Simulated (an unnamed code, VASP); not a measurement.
# Two plane-wave programs on B3Pd

```
B Pd
1.0
     3.08745    0.00000    0.00000
    -1.54373    2.67381    0.00000
     0.00000    0.00000    4.40452
B Pd
3 1
Direct
  0.00000 0.00000 0.09481
  0.33333 0.66667 0.19792
  0.66667 0.33333 0.19792
  0.00000 0.00000 0.51090
```

Alike in both runs: task relaxation of cell and atoms; functional PBE; k mesh 7 × 7 × 5; occupations gaussian, width 0.2 eV; no spin polarisation.

|  | VASP | unnamed code |
| --- | --- | --- |
| version | VASP 6.6.1 | unnamed code |
| potentials or method | VASP PAW PBE potentials, release 64 (B, Pd) | scalar-relativistic, plane waves, PAW |
| plane-wave cutoff (eV) | 500 | 420 |
| valence electrons in the cell | 19 | 27 |

|  | VASP | unnamed code | unnamed code less VASP |
| --- | --- | --- | --- |
| gap on the k mesh at the Fermi level, each at its own relaxed structure (eV) | none | none | - |
| relaxed volume (Å³/atom) | 9.19 | 9.21 | +0.022 |
| relaxed length of the cell vector where the two differ most in proportion (Å) | 5.075 | 5.091 | +0.0158 |

A gap of «none» marks a metal or a gap that the smearing closes. VASP's potentials hold 19 valence electrons a cell and the unnamed code's 27, so a difference there can come from the potentials and not from the codes.

How long it took:

- unnamed code: 29 s of wall time on 1 thread of an Arm Neoverse V2, started by `dft run input.yaml --threads 1 --pin off --max-ram 2560MiB --backend cpu --events-out ev --progress --plain --runs-dir out`.

Each run was timed once on a shared host, so it is rough. The unnamed code's time covers its whole relaxation, of 13 steps. The unnamed code was a development build.
